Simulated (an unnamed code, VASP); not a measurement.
ZnS: VASP beside the unnamed code

The input INCAR:

```
SYSTEM = ZnS
PREC = Accurate
ENCUT = 520
EDIFF = 1E-7
ISMEAR = -1
SIGMA = 0.05
LREAL = .FALSE.
LASPH = .TRUE.
NELM = 60
ALGO = Normal
ISIF = 2
LWAVE = .FALSE.
LCHARG = .FALSE.
GGA = RP
IVDW = 12
NBANDS = 66
```

The input KPOINTS:

```
Automatic mesh
0
G
  8 8 2
  0 0 0
```

File POSCAR:

```
ZnS
1.0
    3.8867640791      0.0000000000      0.0000000000
   -1.9433820395      3.3660364310      0.0000000000
    0.0000000000      0.0000000000     19.0565534549
Zn S
6 6
Direct
    0.3333333333      0.6666666667      0.8333300000
    0.6666666667      0.3333333333      0.3333300000
    0.6666666667      0.3333333333      0.6666700000
    0.3333333333      0.6666666667      0.1666700000
    0.0000000000      0.0000000000      0.5000000000
    0.0000000000      0.0000000000      0.0000000000
    0.3333333333      0.6666666667      0.9583300000
    0.6666666667      0.3333333333      0.4583300000
    0.6666666667      0.3333333333      0.7916700000
    0.3333333333      0.6666666667      0.2916700000
    0.0000000000      0.0000000000      0.6250000000
    0.0000000000      0.0000000000      0.1250000000
```

Contents of input.yaml:

```yaml
crystal:
  lattice:
    - [3.8867640791, 0.0, 0.0]
    - [-1.9433820395, 3.366036431, 0.0]
    - [0.0, 0.0, 19.0565534549]
  atoms:
    - { symbol: Zn, position: [0.3333333333, 0.6666666667, 0.83333] }
    - { symbol: Zn, position: [0.6666666667, 0.3333333333, 0.33333] }
    - { symbol: Zn, position: [0.6666666667, 0.3333333333, 0.66667] }
    - { symbol: Zn, position: [0.3333333333, 0.6666666667, 0.16667] }
    - { symbol: Zn, position: [0.0, 0.0, 0.5] }
    - { symbol: Zn, position: [0.0, 0.0, 0.0] }
    - { symbol: S, position: [0.3333333333, 0.6666666667, 0.95833] }
    - { symbol: S, position: [0.6666666667, 0.3333333333, 0.45833] }
    - { symbol: S, position: [0.6666666667, 0.3333333333, 0.79167] }
    - { symbol: S, position: [0.3333333333, 0.6666666667, 0.29167] }
    - { symbol: S, position: [0.0, 0.0, 0.625] }
    - { symbol: S, position: [0.0, 0.0, 0.125] }
hamiltonian:
  xc: rpbe
  pseudopotentials: { kind: paw }
  dispersion: d3bj
kpoints:
  mp_grid: { grid: [8, 8, 2] }
scf:
  occupations: { method: fermi_dirac, width: 0.05 }
output:
  forces: true
  stress: true
  eigenvalues: true
```

Alike in both runs: task single point; functional RPBE; dispersion D3(BJ); k mesh 8 × 8 × 2; occupations fermi-dirac, width 0.05 eV; no spin polarisation.

|  | VASP | unnamed code |
| --- | --- | --- |
| version | VASP 6.6.1 | unnamed code |
| potentials or method | VASP PAW PBE potentials, release 64 (Zn, S) | unnamed-code PAW |
| plane-wave cutoff (eV) | 520 | 420 |
| valence electrons in the cell | 108 | 108 |

VASP gave:

| Property | Result |
| --- | --- |
| gap on the k mesh at the Fermi level (eV) | 2.08 |
| least direct gap on the mesh (eV) | 2.08 |
| pressure (GPa) | -8.5 |
| traceless stress, the component that is largest in VASP (GPa) | -0.04 |
| rms of the force components (eV/Å) | 0.006 |

Estimate the unnamed code's values.

gap on the k mesh at the Fermi level (eV): 2.08; least direct gap on the mesh (eV): 2.08; pressure (GPa): -8.6; traceless stress, the component that is largest in VASP (GPa): -0.05; rms of the force components (eV/Å): 0.006.

VASP's potentials were made for PBE, not for RPBE. Atom by atom the forces differ by 0.000 eV/Å (rms over components).

Time and hardware:

- unnamed code: 15 s of wall time on 2 threads of an Arm Neoverse V1, started by `dft run input.yaml --threads 2 --pin off --max-ram 5120MiB --backend cpu --events-out ev --progress --plain --runs-dir out`.

Each run was timed once on a host shared with other jobs, which can slow it. A run may also have computed things that aren't shown. The unnamed code was a development build. These times show the scale of the cost.
